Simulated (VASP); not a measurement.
# K16H (a cell with a defect) in VASP: a series of runs, part 2 of 2

VASP 6.6.1. The steps go on from the part before.

## (3) Single point, PBEsol

Input file INCAR:

```
PREC     = Accurate       # precision mode
ENCUT    = 400            # plane-wave cutoff, eV
EDIFF    = 1E-6           # SCF threshold, eV
ISMEAR   = -1             # smearing method
SIGMA    = 0.1            # smearing width, eV
LREAL    = F              # projectors in reciprocal space
LASPH    = T              # aspherical terms in the spheres
NELM     = 120            # most SCF steps
ALGO     = Normal         # electronic algorithm
ISIF     = 2              # what is computed and relaxed
LWAVE    = F              # write WAVECAR
LCHARG   = F              # write CHGCAR
GGA      = PS             # functional
NBANDS   = 86             # bands
GGA_COMPAT= F
```

Input file KPOINTS:

```
Automatic mesh
0
Gamma
  2 2 2
```

Input file POSCAR:

```
K16H
1.0
   10.4600000000      0.0000000000      0.0000000000
    0.0000000000     10.4600000000      0.0000000000
    0.0000000000      0.0000000000     10.4600000000
K H
16 1
Direct
    0.0353561185      0.0027936902      0.0000367113
    0.4645773423      0.0027527725      0.0000426386
   -0.0142785851      0.4793841300      0.0000687380
    0.0155524857     -0.0113543021      0.5001899618
    0.2499239962      0.2704618547      0.2641371893
    0.5141320268      0.4793622371      0.0000701721
    0.4842963671     -0.0113349904      0.5001913002
    0.7499275335      0.2310148184      0.2584930210
   -0.0088067878      0.5185896750      0.5001242830
    0.2499737094      0.7468726577      0.2146173040
    0.2499227533      0.2705894837      0.7359604207
    0.5086577438      0.5185759082      0.5001246654
    0.7499222753      0.7612800191      0.2344981836
    0.7499265774      0.2310542065      0.7417319312
    0.2499693117      0.7470042065      0.7855051625
    0.7499208413      0.7612201721      0.7657237094
    0.2498112811      0.8751702677      0.0007272467
```

Potentials or basis: VASP PAW PBE potentials, release 64 (K_sv, H).

Command:

```sh
$ cat potpaw_PBE.64/K_sv/POTCAR potpaw_PBE.64/H/POTCAR > POTCAR
$ mpirun -np 1 vasp_std > vasp.out
```

OUTCAR:

```text
PREC = Accurate
   ENCUT = 400
   EDIFF = 1E-6
   ISMEAR = -1
   LREAL = F
   LASPH = T
   NELM = 120
   ISIF = 2
   GGA = PS

 ion  position               nearest neighbor table
   1  0.035  0.003  0.000-
   2  0.465  0.003  0.000-
   3  0.986  0.479  0.000-
   4  0.016  0.989  0.500-
   5  0.250  0.270  0.264-
   6  0.514  0.479  0.000-
[... 9 lines left out ...]
  16  0.750  0.761  0.766-
  17  0.250  0.875  0.001-

  LATTYP: Found a simple cubic cell.
 ALAT       =    10.4600000000

  Lattice vectors:

 A1 = (  10.4600000000,   0.0000000000,   0.0000000000)
 A2 = (   0.0000000000,  10.4600000000,   0.0000000000)
 A3 = (   0.0000000000,   0.0000000000,  10.4600000000)

Analysis of symmetry for initial positions (statically):
=====================================================================
 Subroutine PRICEL returns:
 Original cell was already a primitive cell.

 Routine SETGRP: Setting up the symmetry group for a
 simple cubic supercell.

 Subroutine GETGRP returns: Found  1 space group operations
 (whereof  1 operations were pure point group operations)
 out of a pool of 48 trial point group operations.

The static configuration has the point symmetry C_1 .

Analysis of symmetry for dynamics (positions and initial velocities):
=====================================================================
 Subroutine PRICEL returns:
 Original cell was already a primitive cell.

 Routine SETGRP: Setting up the symmetry group for a
 simple cubic supercell.

[... 132 lines left out ...]
   ISMEAR =    -1;   SIGMA  =   0.10  broadening in eV -4-tet -1-fermi 0-gaus
   EFERMI_NEDOS =   21; number of points for ismear=-14 and -15
   IALGO  =     38    algorithm
   IMIX   =      4    mixing-type and parameters
     AMIX     =   0.40;   BMIX     =  1.00
     AMIX_MAG =   1.60;   BMIX_MAG =  1.00
  volume/ion in A,a.u.               =      67.32       454.30
  Fermi-wavevector in a.u.,A,eV,Ry     =   0.822241  1.553810  9.198631  0.676080
  Thomas-Fermi vector in A             =   1.933541
   LORBIT       =      0    0 simple, 1 ext, 2 COOP (PROOUT), +10 PAW based schemes
   GGA     = PS    functional components
   LHFCALC =     F    Hartree Fock is set to
   AEXX    =    0.0000 exact exchange contribution
   IVDW    =     0    specifies the selected vdW correction
   LEPSILON=     F    determine dielectric tensor
   LRPA    =     F    only Hartree local field effects (RPA)
 non-spin polarized calculation
  energy-cutoff  :      400.00
  volume of cell :     1144.45
 maximum number of plane-waves:     20840
 NGX is ok and might be reduce to    70
   NGX = 35   NGY = 35   NGZ = 35

 number of electron     144.9999971 magnetization

 Free energy of the ion-electron system (eV)
  ---------------------------------------------------
  ext. energy  EPLUGINS =         0.00000000
  ---------------------------------------------------
  free energy    TOTEN  =       -21.49443062 eV

  energy without entropy =      -20.97709022  energy(sigma->0) =      -21.23576042

 E-fermi :  -0.1916     XC(G=0):  -5.7688

 val. band max:       -0.3740842051   @ k =   0.5000   0.5000   0.5000
 cond. band min:      -0.1539062533   @ k =   0.0000   0.5000   0.5000
 fundamental gap:      0.2201779518
 Fermi energy:        -0.1916074784

 k-point     1 :       0.0000    0.0000    0.0000
  band No.  band energies     occupation
      1     -32.1049      2.00000
      2     -32.1032      2.00000
      3     -32.1026      2.00000
      4     -32.1022      2.00000
      5     -32.0953      2.00000
      6     -32.0944      2.00000
[... 685 lines left out ...]
     83       1.1865      0.00000
     84       1.1904      0.00000
 [bands above 84 left out]

------------------------ aborting loop because EDIFF is reached ----------------------------------------

  FORCE on cell =-STRESS in cart. coord.  units (eV):
  Direction    XX          YY          ZZ          XY          YZ          ZX
  --------------------------------------------------------------------------------------
  -------------------------------------------------------------------------------------
  Total       -0.2556170     -0.0037662     -0.2658100     -0.0021347     -0.0088095      0.0000398
  in kB       -0.3578535     -0.0052725     -0.3721232     -0.0029885     -0.0123329      0.0000558
  external PRESSURE =      -0.2450831 kB  Pullay stress =       0.0000000 kB

 VOLUME and BASIS-vectors are now :
 -----------------------------------------------------------------------------
  energy-cutoff  :      400.00
  volume of cell :     1144.45
      direct lattice vectors                 reciprocal lattice vectors
    10.460000000  0.000000000  0.000000000     0.095602294  0.000000000  0.000000000
     0.000000000 10.460000000  0.000000000     0.000000000  0.095602294  0.000000000
     0.000000000  0.000000000 10.460000000     0.000000000  0.000000000  0.095602294

 POSITION                                       TOTAL-FORCE (eV/Angst)
 -----------------------------------------------------------------------------------
      0.36982      0.02922      0.00038        -0.023597      0.009397      0.000554
      4.85948      0.02879      0.00045         0.021752      0.008829      0.000536
     10.31065      5.01436      0.00072        -0.001344      0.001007      0.000032
      0.16268     10.34123      5.23199        -0.000921     -0.002372     -0.000150
      2.61421      2.82903      2.76288         0.000031     -0.001019      0.001586
      5.37782      5.01413      0.00073         0.001421      0.000929      0.000016
[... 9 lines left out ...]
      7.84417      7.96236      8.00947         0.000017      0.002242     -0.000978
      2.61303      9.15428      0.00761         0.001928     -0.002629     -0.008248
 -----------------------------------------------------------------------------------
    total drift:                               -0.000152      0.000373      0.000225

  FREE ENERGIE OF THE ION-ELECTRON SYSTEM (eV)
  ---------------------------------------------------
  free  energy   TOTEN  =       -21.4944306231 eV

  energy  without entropy=      -20.9770902193  energy(sigma->0) =      -21.23576042
```

OSZICAR:

```text
N       E                     dE             d eps       ncg     rms          rms(c)
DAV:   1     0.994864880265E+03    0.99486E+03   -0.54729E+04  1576   0.111E+03
DAV:   2     0.639495879750E+02   -0.93092E+03   -0.91932E+03  1624   0.349E+02
DAV:   3    -0.167550276665E+02   -0.80705E+02   -0.79707E+02  1872   0.748E+01
DAV:   4    -0.223897195012E+02   -0.56347E+01   -0.56120E+01  2264   0.192E+01
DAV:   5    -0.227862490189E+02   -0.39653E+00   -0.39631E+00  1858   0.333E+00    0.943E+00
DAV:   6    -0.217412464344E+02    0.10450E+01   -0.13195E+00  1544   0.185E+00    0.602E+00
DAV:   7    -0.214858527058E+02    0.25539E+00   -0.17562E+00  1666   0.178E+00    0.211E+00
DAV:   8    -0.214957576277E+02   -0.99049E-02   -0.26466E-01  1732   0.887E-01    0.349E-01
DAV:   9    -0.214935691722E+02    0.21885E-02   -0.30111E-02  1736   0.273E-01    0.209E-01
DAV:  10    -0.214942453416E+02   -0.67617E-03   -0.98246E-03  1810   0.121E-01    0.124E-01
DAV:  11    -0.214944406032E+02   -0.19526E-03   -0.69500E-04  1864   0.705E-02    0.535E-02
DAV:  12    -0.214944289296E+02    0.11674E-04   -0.91312E-05  1762   0.300E-02    0.164E-02
DAV:  13    -0.214944304443E+02   -0.15147E-05   -0.16006E-05  1416   0.101E-02    0.642E-03
DAV:  14    -0.214944306231E+02   -0.17882E-06   -0.20814E-06  1050   0.443E-03
   1 F= -.21494431E+02 E0= -.21235760E+02  d E =-.517340E+00
```

stdout:

```text
POSCAR found type information on POSCAR K H
 POSCAR found :  2 types and      17 ions
 scaLAPACK will be used
 -----------------------------------------------------------------------------
|                                                                             |
|                                                                             |
|     You have a (more or less) 'large supercell' and for larger cells it     |
|     might be more efficient to use real-space projection operators.         |
|     Therefore, try LREAL= Auto in the INCAR file.                           |
|     Mind: For very accurate calculation, you might also keep the            |
|     reciprocal projection scheme (i.e. LREAL=.FALSE.).                      |
|                                                                             |
 -----------------------------------------------------------------------------

 -----------------------------------------------------------------------------
|                                                                             |
|                                                                             |
|     You enforced a specific xc type in the INCAR file but a different       |
|     I HOPE YOU KNOW WHAT YOU ARE DOING!                                     |
|                                                                             |
 -----------------------------------------------------------------------------

 LDA part: xc-table for (Slater+PW92), standard interpolation
 POSCAR, INCAR and KPOINTS ok, starting setup
 FFT: planning ... GRIDC
 FFT: planning ... GRID_SOFT
 FFT: planning ... GRID
 WAVECAR not read
 entering main loop
```

It took 16 min on 1 thread of Intel Xeon Platinum 8259CL at 2.50GHz (Skylake/Cascade Lake), shared host; peak memory 0.87 GiB.

What came out:

```
Free energy            : -21.4944 eV
Pressure               : 0.0 GPa
Largest force          : 0.027 eV/Å
Band gap on the k mesh : zero (an odd number of electrons rules out a gap without spin polarisation)
```

Forces in eV/Å, atoms in the order of the input:
```
K   -0.024  0.009  0.001
K    0.022  0.009  0.001
K   -0.001  0.001  0.000
K   -0.001 -0.002  0.000
K    0.000 -0.001  0.002
K    0.001  0.001  0.000
K    0.001 -0.002  0.000
K    0.000  0.003  0.009
K   -0.008 -0.003  0.000
K    0.000 -0.009  0.026
K    0.000 -0.001 -0.001
K    0.008 -0.003  0.000
K    0.000  0.002  0.001
K    0.000  0.003 -0.009
K    0.000 -0.006 -0.018
K    0.000  0.002 -0.001
H    0.002 -0.003 -0.008
```

Caveat: the PAW data sets were made with another functional, which shifts forces and pressure a little.

## (4) Single point, PBEsol

Input file INCAR:

```
PREC = Accurate ; ENCUT = 400
EDIFF = 1E-6 ; ISMEAR = -1
SIGMA = 0.1 ; LREAL = False
LASPH = True ; NELM = 120
ALGO = Normal ; ISIF = 2
LWAVE = False ; LCHARG = False
GGA = PS ; NBANDS = 86
GGA_COMPAT = False
```

KPOINTS is that of step 3.

Input file POSCAR:

```
K16H
1.0
   10.4600000000      0.0000000000      0.0000000000
    0.0000000000     10.4600000000      0.0000000000
    0.0000000000      0.0000000000     10.4600000000
K H
16 1
Direct
   -0.0032383885     -0.0351989207      0.0000018454
    0.5211713922      0.0150682944      0.0000426122
   -0.0030844084      0.5354903811      0.0000055220
    0.0117088111     -0.0158210791      0.5000707795
    0.2384799891      0.2500841904      0.2339665421
    0.5210623779      0.4856723507      0.0000445182
    0.4813760999      0.0095377435      0.5000643118
    0.7697191550      0.2502196750      0.2581861787
    0.0117204576      0.5163156986      0.5000707767
    0.2539075805      0.7499861308      0.2144452438
    0.2384988818      0.2500849704      0.7661434362
    0.4813846490      0.4909152963      0.5000652263
    0.7291991021      0.7503374146      0.2643784548
    0.7697065170      0.2502208368      0.7419214730
    0.2538451865      0.7499872879      0.7856255260
    0.7291565476      0.7503384121      0.7357036207
    0.1244670497      0.7499705171      0.0002318327
```

Potentials or basis: VASP PAW PBE potentials, release 64 (K_sv, H).

Command:

```sh
$ cat potpaw_PBE.64/K_sv/POTCAR potpaw_PBE.64/H/POTCAR > POTCAR
$ mpirun -np 1 vasp_std > vasp.out
```

OUTCAR:

```text
PREC = Accurate
   ENCUT = 400
   EDIFF = 1E-6
   ISMEAR = -1
   LREAL = False
   LASPH = True
   NELM = 120
   ISIF = 2
   GGA = PS

 ion  position               nearest neighbor table
   1  0.997  0.965  0.000-
   2  0.521  0.015  0.000-
   3  0.997  0.535  0.000-
   4  0.012  0.984  0.500-
   5  0.238  0.250  0.234-
   6  0.521  0.486  0.000-
[... 9 lines left out ...]
  16  0.729  0.750  0.736-
  17  0.124  0.750  0.000-

[... 905 lines left out ...]
  -------------------------------------------------------------------------------------
  Total       -0.0061462     -0.2570098     -0.2835216      0.0033334      0.0000200      0.0023626
  in kB       -0.0086044     -0.3598034     -0.3969188      0.0046666      0.0000280      0.0033076
  external PRESSURE =      -0.2551089 kB  Pullay stress =       0.0000000 kB

 VOLUME and BASIS-vectors are now :
 -----------------------------------------------------------------------------
  energy-cutoff  :      400.00
  volume of cell :     1144.45
      direct lattice vectors                 reciprocal lattice vectors
    10.460000000  0.000000000  0.000000000     0.095602294  0.000000000  0.000000000
     0.000000000 10.460000000  0.000000000     0.000000000  0.095602294  0.000000000
     0.000000000  0.000000000 10.460000000     0.000000000  0.000000000  0.095602294

 POSITION                                       TOTAL-FORCE (eV/Angst)
 -----------------------------------------------------------------------------------
     10.42613     10.09182      0.00002        -0.004571      0.017150      0.000319
      5.45145      0.15761      0.00045        -0.002056     -0.000199      0.000004
     10.42774      5.60123      0.00006        -0.007606     -0.019948      0.000308
      0.12247     10.29451      5.23074         0.002365      0.001795     -0.000025
      2.49450      2.61588      2.44729        -0.001546      0.000382      0.002247
      5.45031      5.08013      0.00047        -0.000949     -0.001339      0.000001
[... 9 lines left out ...]
      7.62698      7.84854      7.69546         0.001569     -0.000377     -0.000989
      1.30193      7.84469      0.00242         0.007047      0.002501     -0.002334
 -----------------------------------------------------------------------------------
    total drift:                               -0.000690      0.000394      0.000093

  FREE ENERGIE OF THE ION-ELECTRON SYSTEM (eV)
  ---------------------------------------------------
  free  energy   TOTEN  =       -21.4945175665 eV

  energy  without entropy=      -20.9772637216  energy(sigma->0) =      -21.23589064
```

stdout:

```text
POSCAR found type information on POSCAR K H
 POSCAR found :  2 types and      17 ions
 scaLAPACK will be used
 -----------------------------------------------------------------------------
|                                                                             |
|                                                                             |
|     You have a (more or less) 'large supercell' and for larger cells it     |
|     might be more efficient to use real-space projection operators.         |
|     Therefore, try LREAL= Auto in the INCAR file.                           |
|     Mind: For very accurate calculation, you might also keep the            |
|     reciprocal projection scheme (i.e. LREAL=.FALSE.).                      |
|                                                                             |
 -----------------------------------------------------------------------------

 -----------------------------------------------------------------------------
|                                                                             |
|                                                                             |
|     You enforced a specific xc type in the INCAR file but a different       |
|     I HOPE YOU KNOW WHAT YOU ARE DOING!                                     |
|                                                                             |
 -----------------------------------------------------------------------------

 LDA part: xc-table for (Slater+PW92), standard interpolation
 POSCAR, INCAR and KPOINTS ok, starting setup
 FFT: planning ... GRIDC
 FFT: planning ... GRID_SOFT
 FFT: planning ... GRID
 WAVECAR not read
 entering main loop
```

It took 8.3 min on 1 thread of AMD EPYC 9R45 (Zen 5), shared host; peak memory 0.84 GiB.

What came out:

* Free energy: -21.4945 eV
* Pressure: 0.0 GPa
* Largest force: 0.021 eV/Å
* Band gap on the k mesh: zero (an odd number of electrons rules out a gap without spin polarisation)

Forces in eV/Å, atoms in the order of the input:
```
K   -0.005  0.017  0.000
K   -0.002  0.000  0.000
K   -0.008 -0.020  0.000
K    0.002  0.002  0.000
K   -0.002  0.000  0.002
K   -0.001 -0.001  0.000
K    0.003  0.008  0.000
K   -0.004  0.000  0.011
K    0.002 -0.003  0.000
K    0.003  0.001  0.018
K   -0.002  0.000 -0.002
K    0.004 -0.008  0.000
K    0.002  0.000  0.001
K   -0.004  0.000 -0.011
K    0.002  0.001 -0.016
K    0.002  0.000 -0.001
H    0.007  0.003 -0.002
```

Levels at points of the mesh, in eV from the Fermi level:
```
           k point  band 69  band 70  band 71  band 72  band 73  band 74  band 75  band 76
(0.00, 0.00, 0.00)    -0.61    -0.61    -0.58    -0.19     0.53     0.53     0.55     0.56
(0.50, 0.00, 0.00)    -0.28    -0.28    -0.27    -0.26    -0.26    -0.24     0.26     0.91
(0.00, 0.50, 0.00)    -0.29    -0.27    -0.27    -0.27    -0.25    -0.23     0.18     0.89
(0.00, 0.00, 0.50)    -0.29    -0.27    -0.27    -0.27    -0.25    -0.23     0.18     0.89
(0.50, 0.50, 0.00)    -0.90     0.04     0.04     0.05     0.06     0.08     0.09     0.10
(0.00, 0.50, 0.50)    -0.95     0.05     0.06     0.06     0.06     0.07     0.08     0.08
(0.50, 0.00, 0.50)    -0.90     0.04     0.04     0.05     0.06     0.08     0.09     0.10
(0.50, 0.50, 0.50)    -0.97    -0.94    -0.93    -0.93    -0.18     1.26     1.30     1.34
```

Caveat: the PAW data sets were made with another functional, which shifts forces and pressure a little.

The gap in the log of VASP goes by the Fermi energy; the results here count the filled bands.